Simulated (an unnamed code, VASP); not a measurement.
# Two plane-wave programs on Cd

```xyz
4
Lattice="3.0671 -1.4504 0.0000 3.0671 1.4504 0.0000 0.0000 0.0000 10.3259" Properties=species:S:1:pos:R:3 pbc="T T T"
Cd    3.0671   -0.7252    1.2907
Cd    3.0671   -0.7252    6.4537
Cd    3.0671    0.7252    9.0352
Cd    3.0671    0.7252    3.8722
```

Alike in both runs: functional r2SCAN; k mesh 6 × 6 × 2; occupations gaussian, width 0.1 eV; no spin polarisation.

The unnamed code relaxed the structure, and its values are those at the end. VASP's run is a single point on that final structure, the one shown.

```csv
,VASP,unnamed code
version,VASP 6.6.1,unnamed code
potentials or method,"VASP PAW PBE potentials, release 64 (Cd)","scalar-relativistic, plane waves, PAW"
plane-wave cutoff (eV),520,500
valence electrons in the cell,48,80
```

VASP gave:

```
gap on the k mesh at the Fermi level (eV) : none
pressure (GPa)                            : 0.3
```

Problem. Estimate the unnamed code's values.

Solution. gap on the k mesh at the Fermi level (eV): none; pressure (GPa): 0.0.

VASP's potentials were made for PBE, not for r2SCAN. A gap of «none» marks a metal or a gap that the smearing closes. VASP's potentials hold 48 valence electrons a cell and the unnamed code's 80, so a difference there can come from the potentials and not from the codes.

The k mesh is coarse, so the values compare programs but aren't converged.
